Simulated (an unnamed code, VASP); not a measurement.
## Two plane-wave programs on Be2Au

```xyz
3
Lattice="3.8712 0.0000 0.0000 -1.9356 3.3526 0.0000 0.0000 0.0000 2.6762" Properties=species:S:1:pos:R:3 pbc="T T T"
Be    0.0000    2.2350    1.3381
Be    1.9356    1.1175    1.3381
Au    0.0000    0.0000    0.0000
```

Alike in both runs: functional PBE; k mesh 12 × 12 × 18; occupations gaussian, width 0.1 eV; no spin polarisation.

The unnamed code relaxed the structure, and its values are those at the end. VASP's run is a single point on that final structure, the one shown.

|  | VASP | unnamed code |
| --- | --- | --- |
| version | VASP 6.6.1 | unnamed code |
| potentials or method | VASP PAW PBE potentials, release 64 (Be, Au) | scalar-relativistic, plane waves, PAW |
| plane-wave cutoff (eV) | 520 | 420 |
| valence electrons in the cell | 15 | 23 |

```csv
,VASP,unnamed code,unnamed code less VASP
gap on the k mesh at the Fermi level (eV),none,none,-
pressure (GPa),-0.2,0.0,+0.21
```

A gap of «none» marks a metal or a gap that the smearing closes. The functional is the same, so the differences come from potentials, cutoffs and numerics. VASP's potentials hold 15 valence electrons a cell and the unnamed code's 23, so a difference there can come from the potentials and not from the codes.

Spin-orbit coupling is off throughout.

How long it took:

- unnamed code: 23 s of wall time on 1 thread of an Intel Xeon Platinum 8488C (Sapphire Rapids), started by `dft run input.yaml --threads 1 --pin off --max-ram 2560MiB --backend cpu --events-out ev --progress --plain --runs-dir out`.

Each run was timed once on a host shared with other jobs, which can slow it. The unnamed code's time covers its whole relaxation, of 5 steps. The unnamed code was a development build.
